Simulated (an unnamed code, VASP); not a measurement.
# Bi in VASP and in the unnamed code

```
CELL_PARAMETERS angstrom
2.27300 1.31232 4.01331
-2.27300 1.31232 4.01331
0.00000 -2.62463 4.01331
ATOMIC_POSITIONS crystal
Bi 0.23389 0.23389 0.23389
Bi 0.76611 0.76611 0.76611
```

Change from the starting cell: strain +0.000 along x and y, +0.015 along z, atoms carried along.

Alike in both runs: task single point; functional PBEsol; k mesh 12 × 12 × 12; occupations gaussian, width 0.15 eV; no spin polarisation.

```csv
,VASP,unnamed code
version,VASP 6.6.1,unnamed code
potentials or method,"VASP PAW PBE potentials, release 64 (Bi_d)","scalar-relativistic, plane waves, PAW"
plane-wave cutoff (eV),520,420
valence electrons in the cell,30,30
```

```tsv
	VASP	unnamed code	unnamed code less VASP
gap on the k mesh at the Fermi level (eV)	none	none	-
pressure (GPa)	-1.3	-1.2	+0.06
traceless stress, the component that is largest in VASP (GPa)	-0.09	-0.10	-0.007
rms of the force components (eV/Å)	0.021	0.018	-0.0031
```

VASP's potentials were made for PBE, not for PBEsol. Atom by atom the forces differ by 0.003 eV/Å (rms over components). A gap of «none» marks a metal or a gap that the smearing closes. With one functional, cell and mesh, what is left measures potentials, basis and numerics.

Neither program's run includes spin-orbit coupling.

Run times:

|  | VASP | unnamed code |
| --- | --- | --- |
| wall time | not given | 14 s |
| run on | 1 core | 1 thread |
| processor | Intel Xeon 6975P-C (Granite Rapids) | Arm Neoverse V1 |
| launch command | `mpirun -np 1 vasp_std > vasp.out` | `dft run input.yaml --threads 1 --pin off --max-ram 2560MiB --backend cpu --events-out ev --progress --plain --runs-dir out` |

Each run was timed once on a host shared with other jobs, which can slow it. A run may also have computed things that aren't shown. The unnamed code was a development build.
